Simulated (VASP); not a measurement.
Input of a VASP 6.6.1 run:

Contents of INCAR:

```
PREC = Accurate ; ENCUT = 600
EDIFF = 1E-6 ; ISMEAR = -1
SIGMA = 0.05 ; LREAL = F
LASPH = T ; NELM = 120
ALGO = Normal ; ISIF = 2
LWAVE = F ; LCHARG = F
NBANDS = 17 ; GGA_COMPAT = F
```

Contents of KPOINTS:

```
Automatic mesh
0
Gamma
  5 5 5
```

Contents of POSCAR:

```
Mg3Zn
1.0
    0.0000000000      3.3431619727      3.3431619727
    3.3431619727      0.0000000000      3.3431619727
    3.3431619727      3.3431619727      0.0000000000
Zn Mg
1 3
Direct
    0.0000000000      0.0000000000      0.0000000000
    0.5000000000      0.5000000000      0.5000000000
    0.2500000000      0.2500000000      0.2500000000
    0.7500000000      0.7500000000      0.7500000000
```

Potentials or basis: VASP PAW LDA potentials, release 64 (Zn, Mg).

Launch:

```sh
$ cat potpaw_LDA.64/Zn/POTCAR potpaw_LDA.64/Mg/POTCAR > POTCAR
$ mpirun -np 1 vasp_std > vasp.out
```

(1) What does it give for the band gap on the k mesh?

(2) What does it give for the pressure?

Results:

(1) zero (bands 9 and 10 overlap by 2.27 eV).

(2) 0.1 GPa.

Timing: the LDA single point behind this (4 atoms in its input) took 18 s of wall time on one MPI rank of Intel Xeon (Emerald Rapids). The host was shared, so the time is rough.
